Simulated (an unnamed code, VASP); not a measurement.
HfZrSe4 in VASP and in the unnamed code

```
Zr Hf Se
1.0
     3.78552    0.00000    0.00000
    -1.89276    3.27835    0.00000
     0.00000    0.00000   13.92916
Zr Hf Se
1 1 4
Cartesian
  0.0000 0.0000 0.0000
  0.0000 0.0000 6.9646
  0.0000 2.1856 12.3404
  0.0000 2.1856 5.3944
  1.8928 1.0928 8.5348
  1.8928 1.0928 1.5887
```

Alike in both runs: task single point; functional PBE; k mesh 12 × 12 × 4; occupations gaussian, width 0.02 eV; no spin polarisation.

|  | VASP | unnamed code |
| --- | --- | --- |
| version | VASP 6.6.1 | unnamed code |
| potentials or method | VASP PAW PBE potentials, release 64 (Zr_sv, Hf_pv, Se) | scalar-relativistic, plane waves, PAW |
| plane-wave cutoff (eV) | 520 | 420 |
| valence electrons in the cell | 46 | 102 |

The unnamed code gave:

| Quantity | Value |
| --- | --- |
| gap on the k mesh at the Fermi level (eV) | 0.43 |
| least direct gap on the mesh (eV) | 1.11 |
| pressure (GPa) | 0.0 |
| rms of the force components (eV/Å) | 0.001 |

**Question.** What did VASP give for the same quantities?

**Answer.** gap on the k mesh at the Fermi level (eV): 0.43; least direct gap on the mesh (eV): 1.11; pressure (GPa): -0.1; rms of the force components (eV/Å): 0.016.

Atom by atom the forces differ by 0.016 eV/Å (rms over components). With one functional, cell and mesh, what is left measures potentials, basis and numerics. VASP's potentials hold 46 valence electrons a cell and the unnamed code's 102, so a difference there can come from the potentials and not from the codes.

Neither program's run includes spin-orbit coupling.

How long it took:

- unnamed code: 31 s of wall time on 4 threads of an Intel Xeon 6975P-C (Granite Rapids), started by `dft run input.yaml --threads 4 --pin off --max-ram 8192MiB --backend cpu --events-out ev --progress --plain --runs-dir out`.

Each time is that of a single run on a shared host, so it is rough. A run may also have computed things that aren't shown. The unnamed code was a development build. These times show the scale of the cost.
